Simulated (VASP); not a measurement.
Runs of VASP 6.6.1 on Li2O. The structure is cubic, space group Fm-3m (No. 225). Conventional cell: a = 4.573 Å, b = 4.573 Å, c = 4.573 Å, α = 90.00°, β = 90.00°, γ = 90.00°. Within 2.6 Å of Li (site symmetry -43m) lie 4 O at 1.98 Å and 6 Li at 2.29 Å. O (site symmetry m-3m) has 8 Li at 1.98 Å within 2.6 Å. 

```tsv
level	k mesh	cutoff (eV)	smearing	grid for exact exchange (PRECFOCK)	share of exact exchange	screening parameter	gap on the mesh (eV)	pressure (GPa)
r2SCAN+rVV10	6 × 6 × 6	830	gaussian 0.01 eV	-	-	-	(b)	-0.4
HSE06	4 × 4 × 4	650	methfessel-paxton 0.001 eV	Normal	0.25	0.2079 1/Å	(a)	-0.8
r2SCAN	6 × 6 × 6	830	fermi-dirac 0.05 eV	-	-	-	5.73	0.2
r2SCAN+D3(BJ)	6 × 6 × 6	830	gaussian 0.01 eV	-	-	-	5.73	-2.4
PBE	4 × 4 × 4	750	gaussian 0.01 eV	-	-	-	5.04	2.7
```

Alike in all rows: task single point; potentials or basis VASP PAW PBE potentials, release 64 (Li_sv, O); no spin polarisation; cell as given.

**Question.** Fill in the values left out.

**Answer.** (a) 6.64; (b) 5.67.

Caveats: some runs use coarse meshes; the PAW data sets were made with another functional, which shifts forces and pressure a little (at least some runs).

A k mesh can miss the band edges.

Run times: 5 timed runs behind this (inputs of 3 atoms) took 3.6 to 92 s of wall time each (median 29 s), on one MPI rank of AMD EPYC 9R45 (Zen 5). Of these: PBE single point, 3.6 s; r2SCAN single point, 29 s; r2SCAN+D3(BJ) single point, 29 s; HSE06 single point, 92 s. Each time covers all that its run computed. The hosts were shared with other jobs.
